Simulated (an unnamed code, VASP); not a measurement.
Two plane-wave programs on As

INCAR

```
SYSTEM = As
PREC = Accurate
ENCUT = 520
EDIFF = 1E-7
ISMEAR = -1
SIGMA = 0.1
LREAL = .FALSE.
LASPH = .TRUE.
NELM = 60
ALGO = Normal
ISIF = 2
LWAVE = .FALSE.
LCHARG = .TRUE.
LELF = .TRUE.
LVHAR = .TRUE.
NBANDS = 18
```

Contents of KPOINTS:

```
Automatic mesh
0
G
  10 10 9
  0 0 0
```

POSCAR

```
As
1.0
    1.8808071080     -5.4485601726      0.0000000000
    1.8808071080      5.4485601726      0.0000000000
    0.0000000000      0.0000000000      4.2795675834
As
4
Direct
    0.1126981204      0.8873018796      0.9457082203
    0.6126981204      0.3873018796      0.5542917797
    0.8873018796      0.1126981204      0.0542917797
    0.3873018796      0.6126981204      0.4457082203
```

Input for the unnamed code:

```yaml
crystal:
  lattice:
    - [1.880807108, -5.4485601726, 0.0]
    - [1.880807108, 5.4485601726, 0.0]
    - [0.0, 0.0, 4.2795675834]
  atoms:
    - { symbol: As, position: [0.1126981204, 0.8873018796, 0.9457082203] }
    - { symbol: As, position: [0.6126981204, 0.3873018796, 0.5542917797] }
    - { symbol: As, position: [0.8873018796, 0.1126981204, 0.0542917797] }
    - { symbol: As, position: [0.3873018796, 0.6126981204, 0.4457082203] }
hamiltonian:
  xc: lda
  pseudopotentials:
    kind: paw
    paw:
      As: "pseudopotentials/As.paw"
basis:
  ecutwfc: 420
  fft_grid_basis: typed
kpoints:
  mp_grid: { grid: [10, 10, 9], shift: [0, 0, 0] }
magnetization:
  spin_polarized: false
scf:
  occupations: { method: fermi_dirac, width: 0.1 }
  lower_state_search: "off"
output:
  stress: true
```

Alike in both runs: task single point; functional LDA; k mesh 10 × 10 × 9; occupations fermi-dirac, width 0.1 eV; no spin polarisation.

|  | VASP | unnamed code |
| --- | --- | --- |
| version | VASP 6.6.1 | unnamed code |
| potentials or method | VASP PAW LDA potentials, release 64 (As) | plane waves (420 eV) with PAW, scalar-relativistic |
| plane-wave cutoff (eV) | 520 | 420 |
| valence electrons in the cell | 20 | 60 |

```csv
,VASP,unnamed code,unnamed code less VASP
pressure (GPa),-2.5,-2.9,-0.38
"traceless stress, the component that is largest in VASP (GPa)",-0.24,-0.25,-0.007
```

The unnamed code warns that its potentials were made for another functional, while VASP's fit it. LDA's correlation is that of Perdew and Zunger in VASP and of Perdew and Wang (1992) in the unnamed code. VASP's potentials hold 20 valence electrons a cell and the unnamed code's 60, so a difference there can come from the potentials and not from the codes.
